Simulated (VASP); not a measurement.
Write the native input for VASP 6.6.1 that does the following.

```yaml
Task: relaxation of cell and atoms
Functional: PBE
Potentials_or_basis: VASP PAW PBE potentials, release 64 (Ho_3, O), 4f in core
Cutoff: 600 eV
k_mesh: 6 × 6 × 5
Occupations: gaussian, width 0.2 eV
Spin: no spin polarisation
Dipole_correction: no
Further_INCAR_settings: ALGO = Normal; EDIFF = 1e-07; IBRION = 2; EDIFFG = -0.08; NSW = 36; ISIF = 3
```

The structure of Ho2O lies in POSCAR:

```
Ho2O
1.0
    3.1220739700     -1.9138934400      0.0000000000
    3.1220739700      1.9138934400      0.0000000000
   -0.0030747400      0.0000000000      4.4027797900
Ho O
2 1
Direct
    0.6883999700      0.6883999700      0.7121999900
    0.3116000300      0.3116000300      0.2878000100
    0.0000000000      0.0000000000      0.0000000000
```

The cell was generated, and may not be a known phase.

These files were run (other wordings do the same):

INCAR

```
SYSTEM = Ho2O
PREC = Accurate ; ENCUT = 600
EDIFF = 1E-7 ; ISMEAR = 0
SIGMA = 0.2 ; LREAL = .False.
LASPH = .True. ; NELM = 200
ALGO = Normal ; ISIF = 3
LWAVE = .False. ; LCHARG = .False.
GGA = PE ; IBRION = 2
NSW = 36 ; EDIFFG = -0.08
GGA_COMPAT = .False. ; NELMIN = 4
LMAXMIX = 6
```

KPOINTS

```
Automatic mesh
0
Gamma
  6 6 5
  0 0 0
```

Potentials or basis: VASP PAW PBE potentials, release 64 (Ho_3, O), 4f in core.

Command:

```console
$ cat potpaw_PBE.64/Ho_3/POTCAR potpaw_PBE.64/O/POTCAR > POTCAR
$ mpirun -np 1 vasp_std > vasp.out
```

Results of the run:

```
Relaxed volume                        : 19.98 Å³/atom
Relaxed cell                          : a = 3.501 Å, b = 3.501 Å, c = 5.636 Å, α = 89.70°, β = 89.70°, γ = 60.19°
Space group after relaxing (to 0.1 Å) : P-3m1 (No. 164)
Energy gained by relaxing             : 921.0 meV/atom
Ionic steps                           : 17
Pressure after relaxing               : 0.3 GPa
Largest force after relaxing          : 0.052 eV/Å
Band gap on the k mesh                : zero (bands 12 and 13 overlap by 0.79 eV)
```

Caveat: a cell axis changed by over 15 % at a fixed basis, so the end point is rough; spin-orbit coupling is left out, which moves the levels of the heavy elements; the 4f electrons are frozen in the core, so they carry no moment and show no levels; the run has no spin polarisation; the relaxation stopped at a loose force limit of 0.08 eV/Å, so its end isn't a converged minimum.

Run time: 15 min on 1 thread of Intel(R) Xeon(R) Platinum 8259CL CPU @ 2.50GHz (Skylake/Cascade Lake), with other jobs on the host, peak memory 0.23 GiB.
